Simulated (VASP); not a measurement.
# Ca2C (Fm-3m) in VASP: notebook, part 2 of 2

VASP 6.6.1.

**4. Single point, PBEsol**

This run uses another cell than the first one, of 19.91 Å³/atom.

Contents of INCAR:

```
SYSTEM = Ca2C
  PREC = Accurate
  ENCUT = 520
  EDIFF = 1E-6
  ISMEAR = -1
  SIGMA = 0.02
  LREAL = .FALSE.
  LASPH = .TRUE.
  NELM = 100
  ALGO = Normal
  ISIF = 2
  LWAVE = .FALSE.
  LCHARG = .FALSE.
  GGA = PS
  NBANDS = 19
```

Contents of KPOINTS:

```
Automatic mesh
0
G
  6 6 6
  0 0 0
```

Contents of POSCAR:

```
Ca2C
1.0
    0.0000000000      3.1027345946      3.1027345946
    3.1027345946      0.0000000000      3.1027345946
    3.1027345946      3.1027345946      0.0000000000
C Ca
1 2
Direct
    0.0000000000      0.0000000000      0.0000000000
    0.2500000000      0.2500000000      0.2500000000
    0.7500000000      0.7500000000      0.7500000000
```

Potentials or basis: VASP PAW PBE potentials, release 64 (C, Ca_sv).

The run is started by

```
$ cat potpaw_PBE.64/C/POTCAR potpaw_PBE.64/Ca_sv/POTCAR > POTCAR
$ mpirun -np 1 vasp_std > vasp.out
```

OUTCAR:

```text
SYSTEM = Ca2C
   PREC = Accurate
   ENCUT = 520
   EDIFF = 1E-6
   ISMEAR = -1
   LREAL = .FALSE.
   LASPH = .TRUE.
   NELM = 100
   ISIF = 2
   GGA = PS

 ion  position               nearest neighbor table
   1  0.000  0.000  0.000-
   2  0.250  0.250  0.250-   3 3.10   3 3.10   3 3.10   3 3.10   3 3.10   3 3.10
   3  0.750  0.750  0.750-   2 3.10   2 3.10   2 3.10   2 3.10   2 3.10   2 3.10

  LATTYP: Found a face centered cubic cell.
 ALAT       =     6.2054691892

  Lattice vectors:

 A1 = (   0.0000000000,   3.1027345946,   3.1027345946)
 A2 = (   3.1027345946,   0.0000000000,   3.1027345946)
 A3 = (   3.1027345946,   3.1027345946,   0.0000000000)

Analysis of symmetry for initial positions (statically):
=====================================================================
 Subroutine PRICEL returns:
 Original cell was already a primitive cell.

 Routine SETGRP: Setting up the symmetry group for a
 face centered cubic supercell.

 Subroutine GETGRP returns: Found 48 space group operations
 (whereof 48 operations were pure point group operations)
 out of a pool of 48 trial point group operations.

The static configuration has the point symmetry O_h .

Analysis of symmetry for dynamics (positions and initial velocities):
=====================================================================
 Subroutine PRICEL returns:
 Original cell was already a primitive cell.

 Routine SETGRP: Setting up the symmetry group for a
 face centered cubic supercell.

 Subroutine GETGRP returns: Found 48 space group operations
 (whereof 48 operations were pure point group operations)
 out of a pool of 48 trial point group operations.

The dynamic configuration has the point symmetry O_h .

 Subroutine INISYM returns: Found 48 space group operations
 (whereof 48 operations are pure point group operations),
 and found     1 'primitive' translations

[... 104 lines left out ...]
   IALGO  =     38    algorithm
   IMIX   =      4    mixing-type and parameters
     AMIX     =   0.40;   BMIX     =  1.00
     AMIX_MAG =   1.60;   BMIX_MAG =  1.00
  volume/ion in A,a.u.               =      19.91       134.38
  Fermi-wavevector in a.u.,A,eV,Ry     =   1.207973  2.282738 19.853610  1.459199
  Thomas-Fermi vector in A             =   2.343595
   LORBIT       =      0    0 simple, 1 ext, 2 COOP (PROOUT), +10 PAW based schemes
   GGA     = PS    functional components
   LHFCALC =     F    Hartree Fock is set to
   AEXX    =    0.0000 exact exchange contribution
   IVDW    =     0    specifies the selected vdW correction
   LEPSILON=     F    determine dielectric tensor
   LRPA    =     F    only Hartree local field effects (RPA)
 non-spin polarized calculation
  energy-cutoff  :      520.00
  volume of cell :       59.74
 maximum number of plane-waves:      1639
 NGX is ok and might be reduce to    36

 number of electron      24.0000001 magnetization

 Free energy of the ion-electron system (eV)
  ---------------------------------------------------
  ext. energy  EPLUGINS =         0.00000000
  ---------------------------------------------------
  free energy    TOTEN  =       -12.99080939 eV

  energy without entropy =      -12.99065756  energy(sigma->0) =      -12.99073348

 E-fermi :   3.3696     XC(G=0):  -9.7417

 val. band max:        3.2839254064   @ k =   0.5000   0.5000   0.0000
 cond. band min:       3.4409290257   @ k =   0.5000   0.5000   0.0000
 fundamental gap:      0.1570036193
 Fermi energy:         3.3696122517

 k-point     1 :       0.0000    0.0000    0.0000
  band No.  band energies     occupation
      1     -36.7534      2.00000
      2     -36.5128      2.00000
      3     -18.0150      2.00000
      4     -18.0150      2.00000
      5     -18.0150      2.00000
      6     -17.5374      2.00000
[... 329 lines left out ...]
      6     -17.6397      2.00000
[... 11 lines left out ...]
     18       7.9202      0.00000
     19       8.8200      0.00000

------------------------ aborting loop because EDIFF is reached ----------------------------------------

  FORCE on cell =-STRESS in cart. coord.  units (eV):
  Direction    XX          YY          ZZ          XY          YZ          ZX
  --------------------------------------------------------------------------------------
  -------------------------------------------------------------------------------------
  Total        0.0754262      0.0754262      0.0754262     -0.0000000      0.0000000      0.0000000
  in kB        2.0228757      2.0228757      2.0228757     -0.0000000      0.0000000      0.0000000
  external PRESSURE =       2.0228757 kB  Pullay stress =       0.0000000 kB

 VOLUME and BASIS-vectors are now :
 -----------------------------------------------------------------------------
  energy-cutoff  :      520.00
  volume of cell :       59.74
      direct lattice vectors                 reciprocal lattice vectors
     0.000000000  3.102734595  3.102734595    -0.161148169  0.161148169  0.161148169
     3.102734595  0.000000000  3.102734595     0.161148169 -0.161148169  0.161148169
     3.102734595  3.102734595  0.000000000     0.161148169  0.161148169 -0.161148169

 POSITION                                       TOTAL-FORCE (eV/Angst)
 -----------------------------------------------------------------------------------
      0.00000      0.00000      0.00000        -0.000000      0.000000      0.000000
      1.55137      1.55137      1.55137        -0.000000     -0.000000     -0.000000
      4.65410      4.65410      4.65410         0.000000      0.000000      0.000000
 -----------------------------------------------------------------------------------
    total drift:                                0.000000      0.000000      0.000000

  FREE ENERGIE OF THE ION-ELECTRON SYSTEM (eV)
  ---------------------------------------------------
  free  energy   TOTEN  =       -12.9908093898 eV

  energy  without entropy=      -12.9906575608  energy(sigma->0) =      -12.99073348
```

OSZICAR:

```text
N       E                     dE             d eps       ncg     rms          rms(c)
DAV:   1     0.203830998113E+03    0.20383E+03   -0.12725E+04   608   0.125E+03
DAV:   2     0.656855330926E-01   -0.20377E+03   -0.20024E+03   638   0.349E+02
DAV:   3    -0.149332035648E+02   -0.14999E+02   -0.14909E+02  1070   0.743E+01
DAV:   4    -0.154992693746E+02   -0.56607E+00   -0.56480E+00   872   0.135E+01
DAV:   5    -0.155116084982E+02   -0.12339E-01   -0.12338E-01   983   0.158E+00    0.865E+00
DAV:   6    -0.132510928262E+02    0.22605E+01   -0.22789E+01   746   0.126E+01    0.394E+00
DAV:   7    -0.130449633085E+02    0.20613E+00   -0.17133E+00   728   0.524E+00    0.182E+00
DAV:   8    -0.129923045225E+02    0.52659E-01   -0.18681E-01   771   0.275E+00    0.368E-01
DAV:   9    -0.129906735628E+02    0.16310E-02   -0.17696E-02   877   0.590E-01    0.187E-01
DAV:  10    -0.129908258866E+02   -0.15232E-03   -0.12178E-03   857   0.236E-01    0.407E-02
DAV:  11    -0.129908144888E+02    0.11398E-04   -0.14018E-04   818   0.765E-02    0.192E-02
DAV:  12    -0.129908093323E+02    0.51566E-05   -0.48163E-05   890   0.424E-02    0.238E-03
DAV:  13    -0.129908093898E+02   -0.57500E-07   -0.21261E-06   671   0.991E-03
   1 F= -.12990809E+02 E0= -.12990733E+02  d E =-.151829E-03
```

stdout:

```text
POSCAR found type information on POSCAR C Ca
 POSCAR found :  2 types and       3 ions
 scaLAPACK will be used
 -----------------------------------------------------------------------------
|                                                                             |
|                                                                             |
|     You enforced a specific xc type in the INCAR file but a different       |
|     I HOPE YOU KNOW WHAT YOU ARE DOING!                                     |
|                                                                             |
 -----------------------------------------------------------------------------

 LDA part: xc-table for (Slater+PW92), standard interpolation
 POSCAR, INCAR and KPOINTS ok, starting setup
 FFT: planning ... GRIDC
 FFT: planning ... GRID_SOFT
 FFT: planning ... GRID
 WAVECAR not read
 entering main loop
```

It took 19 s on 1 thread of Intel Xeon Platinum 8488C (Sapphire Rapids), shared host; peak memory 0.2 GiB.

What came out:

| Quantity | Value |
| --- | --- |
| Free energy | -12.9908 eV |
| Pressure | 0.2 GPa |
| Band gap on the k mesh | 0.16 eV |

Caveat: the structure was generated, so it needn't be the stable form of Ca2C; semilocal functionals underestimate gaps, and a narrow one can read as zero; the PAW data sets were made with another functional, which shifts forces and pressure a little. A k mesh can miss the band edges.

**5. Single point, r2SCAN**

Contents of POSCAR:

```
Ca2C
1.0
    0.0000000000      3.1285803954      3.1285803954
    3.1285803954      0.0000000000      3.1285803954
    3.1285803954      3.1285803954      0.0000000000
C Ca
1 2
Direct
    0.0000000000      0.0000000000      0.0000000000
    0.2500000000      0.2500000000      0.2500000000
    0.7500000000      0.7500000000      0.7500000000
```

Contents of INCAR.step1:

```
SYSTEM = Ca2C
PREC     = Accurate       ! precision mode
ENCUT    = 520            ! plane-wave cutoff, eV
ISMEAR   = -1             ! smearing method
SIGMA    = 0.02           ! smearing width, eV
LREAL    = .FALSE.        ! projectors in reciprocal space
LASPH    = .TRUE.         ! aspherical terms in the spheres
NELM     = 100            ! most SCF steps
NBANDS   = 19             ! bands
GGA      = PE             ! functional
ALGO     = Normal         ! electronic algorithm
EDIFF    = 1E-4           ! SCF threshold, eV
LWAVE    = .TRUE.         ! write WAVECAR
LCHARG   = .FALSE.        ! write CHGCAR
```

Contents of INCAR.step2:

```
SYSTEM = Ca2C
PREC     = Accurate       ! precision mode
ENCUT    = 520            ! plane-wave cutoff, eV
EDIFF    = 1E-6           ! SCF threshold, eV
ISMEAR   = -1             ! smearing method
SIGMA    = 0.02           ! smearing width, eV
LREAL    = .FALSE.        ! projectors in reciprocal space
LASPH    = .TRUE.         ! aspherical terms in the spheres
NELM     = 100            ! most SCF steps
ALGO     = Normal         ! electronic algorithm
ISIF     = 2              ! what is computed and relaxed
LWAVE    = .FALSE.        ! write WAVECAR
LCHARG   = .FALSE.        ! write CHGCAR
METAGGA  = R2SCAN         ! meta-GGA
LMIXTAU  = .TRUE.       
NBANDS   = 19             ! bands
ISTART   = 1
```

Contents of KPOINTS:

```
regular mesh
0
G
  6 6 6
  0 0 0
```

The run is started by

```
$ cat potpaw_PBE.64/C/POTCAR potpaw_PBE.64/Ca_sv/POTCAR > POTCAR
$ cp INCAR.step1 INCAR
$ mpirun -np 1 vasp_std > vasp.out
$ cp INCAR.step2 INCAR
$ mpirun -np 1 vasp_std > vasp.out
```

Wall time 82 s (1 thread of Intel Xeon Platinum 8488C (Sapphire Rapids), shared host); peak memory 0.21 GiB.

The run converged. Its results:

```yaml
Free_energy: -23.3022 eV
Pressure: 0.4 GPa
Band_gap_on_the_k_mesh: 0.40 eV
```

Levels at points of the mesh, in eV from the valence-band top:
```
           k point  band 10  band 11  band 12  band 13  band 14  band 15
(0.00, 0.00, 0.00)    -1.09    -1.09    -1.09     1.11     2.20     2.20
(0.50, 0.00, 0.00)    -1.94    -0.42    -0.42     3.05     3.34     3.34
(0.50, 0.50, 0.00)    -1.98     0.00     0.00     0.40     2.94     3.12
```

Caveat: the structure was generated, so it needn't be the stable form of Ca2C; semilocal functionals underestimate gaps, and a narrow one can read as zero; the PAW data sets were made with another functional, which shifts forces and pressure a little. A k mesh can miss the band edges.

**6. Single point, PBE**

Contents of INCAR:

```
SYSTEM = Ca2C
PREC = Accurate ; ENCUT = 520
EDIFF = 1E-6 ; ISMEAR = -1
SIGMA = 0.02 ; LREAL = .False.
LASPH = .True. ; NELM = 100
ALGO = Normal ; ISIF = 2
LWAVE = .False. ; LCHARG = .False.
GGA = PE ; NBANDS = 19
```

Contents of KPOINTS:

```
regular mesh
0
Gamma
  8 8 8
  0 0 0
```

POSCAR is that of step 5.

Potentials or basis: VASP PAW PBE potentials, release 64 (C, Ca_sv).

The run is started by

```
$ cat potpaw_PBE.64/C/POTCAR potpaw_PBE.64/Ca_sv/POTCAR > POTCAR
$ mpirun -np 1 vasp_std > vasp.out
```

Run time: 38 s. Hardware: 1 thread of Intel Xeon Platinum 8488C (Sapphire Rapids), shared host; peak memory 0.21 GiB.

It converged, with:

* Free energy: -12.0619 eV
* Pressure: 0.9 GPa
* Band gap on the k mesh: 0.20 eV

Levels at points of the mesh, in eV from the valence-band top:
```tsv
k point	band 10	band 11	band 12	band 13	band 14	band 15
(0.00, 0.00, 0.00)	-1.07	-1.07	-1.07	0.80	1.86	1.86
(0.50, 0.00, 0.00)	-1.94	-0.41	-0.41	2.71	2.99	2.99
(0.50, 0.50, 0.00)	-2.01	0.00	0.00	0.20	2.48	2.70
```

Caveat: the structure was generated, so it needn't be the stable form of Ca2C; semilocal functionals underestimate gaps, and a narrow one can read as zero.

**7. Summary**

```tsv
level	potentials or basis	cell	k mesh	smearing	gap on the mesh (eV)	pressure (GPa)
PBE	VASP PAW PBE potentials, release 64 (C, Ca_sv)	a = 4.424 Å, angles 60.0°, 3 atoms	4 × 4 × 4	gaussian 0.01 eV	0.20	0.9
LDA	VASP PAW LDA potentials, release 64 (C, Ca_sv)	a = 4.325 Å, angles 60.0°, 3 atoms	6 × 6 × 6	fermi-dirac 0.02 eV	0.11	0.3
PBEsol	VASP PAW PBE potentials, release 64 (C, Ca_sv)	a = 4.388 Å, angles 60.0°, 3 atoms	6 × 6 × 6	fermi-dirac 0.02 eV	0.16	0.2
r2SCAN	VASP PAW PBE potentials, release 64 (C, Ca_sv)	a = 4.424 Å, angles 60.0°, 3 atoms	6 × 6 × 6	fermi-dirac 0.02 eV	0.40	0.4
PBE	VASP PAW PBE potentials, release 64 (C, Ca_sv)	a = 4.424 Å, angles 60.0°, 3 atoms	8 × 8 × 8	fermi-dirac 0.02 eV	0.20	0.9
```

Alike in all rows: task single point; no spin polarisation; cutoff (eV) 520.

Caveats: some runs use coarse meshes; the structure was generated, so it needn't be the stable form of Ca2C; semilocal functionals underestimate gaps, and a narrow one can read as zero; the PAW data sets were made with another functional, which shifts forces and pressure a little (at least some runs).

Absolute energies hang on the potentials; compare differences alone.
